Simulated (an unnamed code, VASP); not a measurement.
**N: VASP beside the unnamed code**

INCAR

```
PREC = Accurate ; ENCUT = 520
EDIFF = 1E-6 ; ISMEAR = 0
SIGMA = 0.1 ; LREAL = False
LASPH = True ; NELM = 120
ALGO = Normal ; ISIF = 2
LWAVE = False ; LCHARG = True
LDIPOL = True ; IDIPOL = 3
DIPOL = 0.5 0.5 0.654 ; GGA = PE
IVDW = 12 ; LELF = True
LVHAR = True ; LVACPOTAV = True
NBANDS = 12 ; GGA_COMPAT = False
NELMDL = -8
```

File KPOINTS:

```
regular mesh
0
Gamma
  4 4 1
```

File POSCAR:

```
N
1.0
    6.3396999943      0.0000000000      0.0000000000
   -3.1698499972      5.4903412475      0.0000000000
    0.0000000000      0.0000000000     25.5295434703
N
2
Direct
    0.4793821081      0.5206917155      0.6536798919
    0.3526584794      0.6475536071      0.6552546486
```

Input for the unnamed code:

```yaml
crystal:
  lattice:
    - [6.3396999943, 0.0, 0.0]
    - [-3.1698499972, 5.4903412475, 0.0]
    - [0.0, 0.0, 25.5295434703]
  atoms:
    - { symbol: "N", position: [0.4793821081, 0.5206917155, 0.6536798919] }
    - { symbol: "N", position: [0.3526584794, 0.6475536071, 0.6552546486] }
basis:
  ecutwfc: 420
kpoints:
  mp_grid: { grid: [4, 4, 1] }
hamiltonian:
  xc: pbe
  dispersion: d3bj
scf:
  occupations: { method: gaussian, width: 0.1 }
output:
  forces: true
  eigenvalues: true
  write_density: true
  volumetric_format: npy
efield:
  axis: 3
  dipole_correction: true
  ramp_width: 0.04
```

Alike in both runs: task single point; functional PBE; dispersion D3(BJ); k mesh 4 × 4 × 1; occupations gaussian, width 0.1 eV; no spin polarisation.

```csv
,VASP,unnamed code
version,VASP 6.6.1,unnamed code
potentials or method,"VASP PAW PBE potentials, release 64 (N)","scalar-relativistic, plane waves, PAW"
plane-wave cutoff (eV),520,420
valence electrons in the cell,10,10
```

|  | VASP | unnamed code | unnamed code less VASP |
| --- | --- | --- | --- |
| gap on the k mesh at the Fermi level (eV) | 5.17 | 5.16 | -0.004 |
| rms of the force components (eV/Å) | 8.781 | 8.875 | +0.0937 |

Atom by atom the forces differ by 0.094 eV/Å (rms over components).

Run times:

- unnamed code: 2.2 s of wall time on 4 threads of an Arm Neoverse V2, started by `dft run input.yaml --threads 4 --pin off --max-ram 12288MiB --backend cpu --events-out ev --progress --plain --runs-dir out`.

Each run was timed once on a host shared with other jobs, which can slow it. A run may also have computed things that aren't shown. The unnamed code was a development build. These times show the scale of the cost.
